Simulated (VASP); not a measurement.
# ZrTeSe in VASP: single point with HSE06

Aim: the single point of ZrTeSe with HSE06.

Program: VASP 6.6.1. These are calculated values, not measurements. Logs are shortened: lines on timing, memory, paths and dates and some standing lists are left out, and cuts for length are marked.

## Step 1: The cell of the first run

The cell holds a slab with vacuum, 3 atoms: a = 3.922 Å, b = 3.922 Å, c = 31.086 Å, α = 90.00°, β = 90.00°, γ = 120.00°.

## Step 2: Single point, HSE06

The input, POSCAR:

```
ZrTeSe
1.0
    3.9220401623      0.0000000000      0.0000000000
   -1.9610200811      3.3965864153      0.0000000000
    0.0000000000      0.0000000000     31.0863133048
Zr Se Te
1 1 1
Direct
    0.0000000000      0.0000000000      0.2937718233
    0.3333333333      0.6666666667      0.3404670548
    0.6666666667      0.3333333333      0.2343105616
```

The input, INCAR.step1:

```
ALGO = Normal
DIPOL = 0.5 0.5 0.290
EDIFF = 1E-5
ENCUT = 520
GGA = PE
IDIPOL = 3
ISIF = 2
ISMEAR = -1
LASPH = True
LCHARG = False
LDIPOL = True
LREAL = False
LWAVE = True
NBANDS = 19
NELM = 80
PREC = Accurate
SIGMA = 0.02
```

The input, INCAR.step2:

```
ALGO = Normal
DIPOL = 0.5 0.5 0.290
EDIFF = 1E-6
ENCUT = 520
GGA = PE
HFSCREEN = 0.2079
IDIPOL = 3
ISIF = 2
ISMEAR = -1
ISTART = 1
LASPH = True
LCHARG = False
LDIPOL = True
LHFCALC = True
LREAL = False
LWAVE = False
NBANDS = 19
NELM = 80
PREC = Accurate
PRECFOCK = Normal
SIGMA = 0.02
```

The input, KPOINTS:

```
k-points
0
Gamma
  6 6 1
```

Potentials or basis: VASP PAW PBE potentials, release 64 (Zr_sv, Se, Te).

Command:

```
$ cat potpaw_PBE.64/Zr_sv/POTCAR potpaw_PBE.64/Se/POTCAR potpaw_PBE.64/Te/POTCAR > POTCAR
$ cp INCAR.step1 INCAR
$ mpirun -np 1 vasp_std > vasp.out
$ cp INCAR.step2 INCAR
$ mpirun -np 1 vasp_std > vasp.out
```

OUTCAR:

```text
EDIFF = 1E-6
   ENCUT = 520
   GGA = PE
   HFSCREEN = 0.2079
   ISIF = 2
   ISMEAR = -1
   ISTART = 1
   LASPH = True
   LHFCALC = True
   LREAL = False
   NELM = 80
   PREC = Accurate
   PRECFOCK = Normal

 ion  position               nearest neighbor table
   1  0.000  0.000  0.294-   2 2.69   2 2.69   2 2.69   3 2.92   3 2.92   3 2.92
   2  0.333  0.667  0.340-   1 2.69   1 2.69   1 2.69
   3  0.667  0.333  0.234-   1 2.92   1 2.92   1 2.92

  LATTYP: Found a hexagonal cell.
 ALAT       =     3.9220401623
 C/A-ratio  =     7.9260568527

  Lattice vectors:

 A1 = (   3.9220401623,   0.0000000000,   0.0000000000)
 A2 = (  -1.9610200811,   3.3965864153,   0.0000000000)
 A3 = (   0.0000000000,   0.0000000000,  31.0863133048)

Analysis of symmetry for initial positions (statically):
=====================================================================
 Subroutine PRICEL returns:
 Original cell was already a primitive cell.

 Routine SETGRP: Setting up the symmetry group for a
 hexagonal supercell.

 Subroutine GETGRP returns: Found  6 space group operations
 (whereof  6 operations were pure point group operations)
 out of a pool of 24 trial point group operations.

The static configuration has the point symmetry C_3v.

Analysis of symmetry for dynamics (positions and initial velocities):
=====================================================================
 Subroutine PRICEL returns:
 Original cell was already a primitive cell.

 Routine SETGRP: Setting up the symmetry group for a
 hexagonal supercell.

 Subroutine GETGRP returns: Found  6 space group operations
 (whereof  6 operations were pure point group operations)
 out of a pool of 24 trial point group operations.

The dynamic configuration has the point symmetry C_3v.

 Subroutine INISYM returns: Found  6 space group operations
 (whereof  6 operations are pure point group operations),
 and found     1 'primitive' translations

----------------------------------------------------------------------------------------

                                     Primitive cell

  volume of cell :     414.1178

  direct lattice vectors                    reciprocal lattice vectors
     3.922040162  0.000000000  0.000000000     0.254969342  0.147206618  0.000000000
    -1.961020081  3.396586415  0.000000000     0.000000000  0.294413237  0.000000000
     0.000000000  0.000000000 31.086313305     0.000000000  0.000000000  0.032168498

  length of vectors
     3.922040162  3.922040162 31.086313305     0.294413237  0.294413237  0.032168498

  position of ions in fractional coordinates (direct lattice)
     0.000000000  0.000000000  0.293771823
     0.333333333  0.666666667  0.340467055
     0.666666667  0.333333333  0.234310562

  ion indices of the primitive-cell ions
   primitive index   ion index
                 1           1
                 2           2
                 3           3

----------------------------------------------------------------------------------------

 KPOINTS: k-points

Automatic generation of k-mesh.
 Grid dimensions read from file:
 generate k-points for:    6    6    1

 Generating k-lattice:

  Cartesian coordinates                     Fractional coordinates (reciprocal lattice)
     0.042494890  0.024534436  0.000000000     0.166666667  0.000000000  0.000000000
     0.000000000  0.049068873  0.000000000     0.000000000  0.166666667  0.000000000
     0.000000000  0.000000000  0.032168498     0.000000000  0.000000000  1.000000000

  Length of vectors
     0.049068873  0.049068873  0.032168498

  Shift w.r.t. Gamma in fractional coordinates (k-lattice)
     0.000000000  0.000000000  0.000000000

 Subroutine IBZKPT returns following result:
 ===========================================

 Found      7 irreducible k-points:

 Following reciprocal coordinates:
            Coordinates               Weight
  0.000000  0.000000  0.000000      1.000000
  0.166667 -0.000000  0.000000      6.000000
  0.333333 -0.000000  0.000000      6.000000
  0.500000 -0.000000  0.000000      3.000000
  0.166667  0.166667  0.000000      6.000000
  0.333333  0.166667  0.000000     12.000000
  0.333333  0.333333  0.000000      2.000000
   k-points           NKPTS =      7   k-points in BZ     NKDIM =     36   number of bands    NBANDS=     19
   number of dos      NEDOS =    301   number of ions     NIONS =      3
   total plane-waves  NPLWV = 216000
   dimension x,y,z NGX =    30 NGY =   30 NGZ =  240
   dimension x,y,z NGXF=    60 NGYF=   60 NGZF=  480
   ions per type =               1   1   1
   NGX,Y,Z   is equivalent  to a cutoff of  12.72, 12.72, 12.83 a.u.
   NGXF,Y,Z  is equivalent  to a cutoff of  25.43, 25.43, 25.67 a.u.
 SYSTEM =  unknown system
   PREC   = accura    normal or accurate (medium, high low for compatibility)
   ISTART =      1    job   : 0-new  1-cont  2-samecut
   ICHARG =      0    charge: 1-file 2-atom 10-const
   ISPIN  =      1    spin polarized calculation?
   LNONCOLLINEAR =      F non collinear calculations
   LSORBIT =      F    spin-orbit coupling
   LASPH  =      T    aspherical Exc in radial PAW
   ENCUT  =  520.0 eV  38.22 Ry    6.18 a.u.   7.29  7.29 57.80*2*pi/ulx,y,z
   NELM   =     80;   NELMIN=  2; NELMDL=  0     # of ELM steps
   EDIFF  = 0.1E-05   stopping-criterion for ELM
   LREAL  =      F    real-space projection
   EDIFFG = 0.1E-04   stopping-criterion for IOM
   NSW    =      0    number of steps for IOM
   IBRION =     -1    ionic relax: 0-MD 1-quasi-New 2-CG
   NFREE  =      0    steps in history (QN), initial steepest desc. (CG)
   ISIF   =      2    stress and relaxation
   ISYM   =      3    0-nonsym 1-usesym 2-fastsym
   POTIM  = 0.5000    time-step for ionic-motion
   TEBEG  =    0.0;   TEEND  =   0.0 temperature during run
   PSTRESS=    0.0 pullay stress
   NELECT =      24.0000    total number of electrons
   NUPDOWN=      -1.0000    fix difference up-down
   EMIN   =  10.00;   EMAX   =-10.00  energy-range for DOS
   EFERMI =   0.00;   METHOD = LEGACY
   ISMEAR =    -1;   SIGMA  =   0.02  broadening in eV -4-tet -1-fermi 0-gaus
   EFERMI_NEDOS =   21; number of points for ismear=-14 and -15
   IALGO  =     38    algorithm
   IMIX   =      1    mixing-type and parameters
     AMIX     =   0.40;   BMIX     =  1.00
     AMIX_MAG =   1.60;   BMIX_MAG =  1.00
  volume/ion in A,a.u.               =     138.04       931.54
  Fermi-wavevector in a.u.,A,eV,Ry     =   0.633535  1.197208  5.460924  0.401367
  Thomas-Fermi vector in A             =   1.697224
   LORBIT       =      0    0 simple, 1 ext, 2 COOP (PROOUT), +10 PAW based schemes
   GGA     = PE    functional components
   LHFCALC =     T    Hartree Fock is set to
   PRECFOCK=normal    Normal, Fast or Accurate (Low or Medium for compatibility)
   ENCUT4O =  -1.0   cutoff for four orbital integrals eV
   NKREDX  =     1    reduce k-point grid by
   NKREDY  =     1    reduce k-point grid by
   NKREDZ  =     1    reduce k-point grid by
   AEXX    =    0.2500 exact exchange contribution
   HFSCREEN=    0.2079 screening length (either q_TF or 0.3 A-1)
   HFSCREENC=   0.2079 screening length for correlation (either q_TF or 0.3 A-1)
   ENCUTFOCK=  -1.0 apply spherical cutoff to Coloumb kernel
   IVDW    =     0    specifies the selected vdW correction
   LEPSILON=     F    determine dielectric tensor
   LRPA    =     F    only Hartree local field effects (RPA)
 non-spin polarized calculation
  energy-cutoff  :      520.00
  volume of cell :      414.12
 maximum number of plane-waves:     11221
 NGX is ok and might be reduce to    30
  NGX = 24; NGY = 24; NGZ =180

 number of electron      23.9999999 magnetization

 dipolmoment           0.000000      0.000000      0.000148 electrons x Angstroem

 Free energy of the ion-electron system (eV)
  ---------------------------------------------------
  ext. energy  EPLUGINS =         0.00000000
  ---------------------------------------------------
  free energy    TOTEN  =       -22.11009948 eV

  energy without entropy =      -22.11009888  energy(sigma->0) =      -22.11009918

 E-fermi :  -2.7947     XC(G=0):  -1.8987

 val. band max:       -3.0238315700   @ k =   0.0000   0.0000   0.0000
 cond. band min:      -2.5573854551   @ k =   0.5000  -0.0000   0.0000
 fundamental gap:      0.4664461149
 Fermi energy:        -2.7946728983

 k-point     1 :       0.0000    0.0000    0.0000
  band No.  band energies     occupation
      1     -56.7325      2.00000
      2     -33.3533      2.00000
      3     -33.2718      2.00000
      4     -33.2718      2.00000
      5     -17.6940      2.00000
      6     -15.2985      2.00000
[... 11 lines left out ...]
     18       1.5102      0.00000
     19       1.9130      0.00000

 k-point     2 :       0.1667   -0.0000    0.0000
  band No.  band energies     occupation
      1     -56.7302      2.00000
      2     -33.3452      2.00000
      3     -33.3114      2.00000
      4     -33.2807      2.00000
      5     -17.5377      2.00000
      6     -15.1434      2.00000
[... 11 lines left out ...]
     18       2.0557      0.00000
     19       2.3511      0.00000

 k-point     3 :       0.3333   -0.0000    0.0000
  band No.  band energies     occupation
      1     -56.7256      2.00000
      2     -33.3912      2.00000
      3     -33.3274      2.00000
      4     -33.2985      2.00000
      5     -17.2445      2.00000
      6     -14.7208      2.00000
[... 11 lines left out ...]
     18       2.5075      0.00000
     19       3.3010      0.00000

 k-point     4 :       0.5000   -0.0000    0.0000
  band No.  band energies     occupation
      1     -56.7233      2.00000
      2     -33.4300      2.00000
      3     -33.3191      2.00000
      4     -33.3073      2.00000
      5     -17.1114      2.00000
      6     -14.4199      2.00000
[... 11 lines left out ...]
     18       2.3238      0.00000
     19       2.5856      0.00000

 k-point     5 :       0.1667    0.1667    0.0000
  band No.  band energies     occupation
      1     -56.7267      2.00000
      2     -33.3641      2.00000
      3     -33.3319      2.00000
      4     -33.3014      2.00000
      5     -17.3138      2.00000
      6     -14.8480      2.00000
[... 11 lines left out ...]
     18       2.8403      0.00000
     19       3.0861      0.00000

 k-point     6 :       0.3333    0.1667    0.0000
  band No.  band energies     occupation
      1     -56.7233      2.00000
      2     -33.4097      2.00000
      3     -33.3282      2.00000
      4     -33.3190      2.00000
      5     -17.1072      2.00000
      6     -14.4410      2.00000
[... 11 lines left out ...]
     18       3.0508      0.00000
     19       3.6541      0.00000

 k-point     7 :       0.3333    0.3333    0.0000
  band No.  band energies     occupation
      1     -56.7221      2.00000
      2     -33.3880      2.00000
      3     -33.3735      2.00000
      4     -33.3156      2.00000
      5     -17.0391      2.00000
      6     -14.2893      2.00000
[... 11 lines left out ...]
     18       3.4368      0.00000
     19       4.3645      0.00000

------------------------ aborting loop because EDIFF is reached ----------------------------------------

 vacuum level on the upper side and lower side of the slab       (xc-potential included)         0.003         0.001

  FORCE on cell =-STRESS in cart. coord.  units (eV):
  Direction    XX          YY          ZZ          XY          YZ          ZX
  --------------------------------------------------------------------------------------
  -------------------------------------------------------------------------------------
  Total       -0.4270119     -0.4270119     -0.4506915     -0.0000000      0.0000000      0.0000000
  in kB       -1.6520630     -1.6520630     -1.7436770     -0.0000000      0.0000000      0.0000000
  external PRESSURE =      -1.6826010 kB  Pullay stress =       0.0000000 kB

 VOLUME and BASIS-vectors are now :
 -----------------------------------------------------------------------------
  energy-cutoff  :      520.00
  volume of cell :      414.12
      direct lattice vectors                 reciprocal lattice vectors
     3.922040162  0.000000000  0.000000000     0.254969342  0.147206618  0.000000000
    -1.961020081  3.396586415  0.000000000     0.000000000  0.294413237  0.000000000
     0.000000000  0.000000000 31.086313305     0.000000000  0.000000000  0.032168498

 POSITION                                       TOTAL-FORCE (eV/Angst)
 -----------------------------------------------------------------------------------
      0.00000      0.00000      9.13228         0.000000     -0.000000     -0.124683
     -0.00000      2.26439     10.58387         0.000000      0.000000     -0.056976
      1.96102      1.13220      7.28385        -0.000000      0.000000      0.181659
 -----------------------------------------------------------------------------------
    total drift:                               -0.000000      0.000000     -0.000349

  FREE ENERGIE OF THE ION-ELECTRON SYSTEM (eV)
  ---------------------------------------------------
  free  energy   TOTEN  =       -22.1100994779 eV

  energy  without entropy=      -22.1100988832  energy(sigma->0) =      -22.11009918

 vacuum level on the upper side and lower side of the slab         2.166         2.165
```

It took 46 min on 1 thread of Intel Xeon Platinum 8488C (Sapphire Rapids), shared host; peak memory 0.75 GiB.

Results:

| Quantity | Value |
| --- | --- |
| Free energy | -22.1101 eV |
| Largest force | 0.182 eV/Å |
| Band gap on the k mesh | 0.47 eV (least direct gap 1.04 eV) |

Forces in eV/Å, atoms in the order of the input:
```
Zr   0.000  0.000 -0.125
Se   0.000  0.000 -0.057
Te   0.000  0.000  0.182
```

Levels at points of the mesh, in eV from the valence-band top:
```tsv
k point	band 10	band 11	band 12	band 13	band 14	band 15
(0.00, 0.00, 0.00)	-1.80	0.00	0.00	1.04	1.04	1.76
(0.50, 0.00, 0.00)	-3.28	-2.19	-1.41	0.47	2.56	2.87
```

Caveat: the PAW data sets were made with another functional, which shifts forces and pressure a little; spin-orbit coupling is left out, which moves the levels of the heavy elements.
